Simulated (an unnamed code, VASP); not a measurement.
# One calculation of Sc2GaS, two programs

```
Sc Ga S
1.0
     3.79925    0.00000    0.00000
     0.00000    3.79925    0.00000
     0.00000    0.00000    7.11824
Sc Ga S
2 1 1
Direct
  0.50000 0.00000 0.22926
  0.00000 0.50000 0.77074
  0.00000 0.00000 0.50000
  0.50000 0.50000 0.00000
```

Change from the starting cell: species swapped into the ZnCdS2 type (P-4m2, No. 115).

Alike in both runs: task single point; functional PBE; k mesh 4 × 4 × 4; occupations gaussian, width 0.1 eV; collinear spin.

```csv
,VASP,unnamed code
version,VASP 6.6.1,unnamed code
potentials or method,"VASP PAW PBE potentials, release 64 (Sc_sv, Ga_d, S)","scalar-relativistic, plane waves, PAW"
plane-wave cutoff (eV),520,420
valence electrons in the cell,41,41
```

The unnamed code gave:

- gap on the k mesh at the Fermi level (eV): none
- pressure (GPa): 0.0
- rms of the force components (eV/Å): 0.007
- net moment per atom (μB): 0.00

Problem. Estimate VASP's values.

Solution. gap on the k mesh at the Fermi level (eV): none; pressure (GPa): 0.2; rms of the force components (eV/Å): 0.012; net moment per atom (μB): 0.00.

Atom by atom the forces differ by 0.004 eV/Å (rms over components). A gap of «none» marks a metal or a gap that the smearing closes. The unnamed code's warnings: seeded moment not kept.

The k mesh is coarse, so the values compare programs but aren't converged.

Cost of the runs:

- unnamed code: 16 s of wall time on 1 thread of an AMD EPYC 7R43 (Zen 3), started by `dft run input.yaml --threads 1 --pin off --max-ram 2560MiB --backend cpu --events-out ev --progress --plain --runs-dir out`.

Each time is that of a single run on a shared host, so it is rough. A run may also have computed things that aren't shown. The unnamed code was a development build. These times show the scale of the cost.
